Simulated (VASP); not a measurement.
A run of VASP 6.6.1 is set up as follows.

INCAR

```
SYSTEM = Mg2Ge
ALGO     = Normal         ! electronic algorithm
EDIFF    = 1E-8           ! SCF threshold, eV
ENCUT    = 600            ! plane-wave cutoff, eV
GGA_COMPAT= .FALSE.      
IBRION   = 6              ! ionic algorithm
ISIF     = 3              ! what is computed and relaxed
ISMEAR   = -1             ! smearing method
LASPH    = .TRUE.         ! aspherical terms in the spheres
LCHARG   = .FALSE.        ! write CHGCAR
LREAL    = .FALSE.        ! projectors in reciprocal space
LWAVE    = .FALSE.        ! write WAVECAR
NBANDS   = 16             ! bands
NELM     = 120            ! most SCF steps
NFREE    = 2            
NSW      = 1              ! ionic steps
POTIM    = 0.015          ! step
PREC     = Accurate       ! precision mode
SIGMA    = 0.1            ! smearing width, eV
```

The input KPOINTS:

```
k-points
0
G
  12 12 12
  0 0 0
```

POSCAR

```
Mg2Ge
1.0
    0.0000000000      2.9572473275      2.9572473275
    2.9572473275      0.0000000000      2.9572473275
    2.9572473275      2.9572473275      0.0000000000
Mg Ge
2 1
Direct
    0.2500000000      0.2500000000      0.2500000000
    0.7500000000      0.7500000000      0.7500000000
    0.0000000000      0.0000000000      0.0000000000
```

Potentials or basis: VASP PAW LDA potentials, release 64 (Mg, Ge_d).

Run with:

```console
$ cat potpaw_LDA.64/Mg/POTCAR potpaw_LDA.64/Ge_d/POTCAR > POTCAR
$ mpirun -np 1 vasp_std > vasp.out
```

**Question.** Predict the elastic constants C11, C12, C44.

**Answer.** 191, 73, 65 GPa.

**Question.** Predict the Voigt bulk modulus.

**Answer.** 112 GPa.

**Question.** Estimate the highest phonon frequency at Γ.

**Answer.** 329 cm⁻¹.

Elastic tensor in Voigt notation (GPa, in the Cartesian axes of the cell as first typed):
```
191  73  73   0   0   0
 73 191  73   0   0   0
 73  73 191   0   0   0
  0   0   0  65   0   0
  0   0   0   0  65   0
  0   0   0   0   0  65
```

Pressure term: the cell is under a pressure of 14.6 GPa, the mean of the first three numbers on the first "in kB" line of OUTCAR. By convention, VASP's IBRION = 6 tables give the curvature of the energy in logarithmic strain, while the moduli and stability follow from the slopes of stress against strain. In a stressed cell the two differ by the pressure in the nine constants of the upper-left block (C11, C12, …, C33). So 14.6 GPa was added to those nine, and the others, such as C44, are unchanged. That makes C11 191 GPa in place of 176, and the Voigt bulk modulus 112 GPa in place of 98.

Caveat: the cell is under stress, which shifts elastic constants.

Run time: the LDA elastic-constant run behind this (3 atoms in its input) needed 38 min of wall time on one MPI rank of Intel Xeon 6975P-C (Granite Rapids). The host was shared with other jobs, which can slow a run.
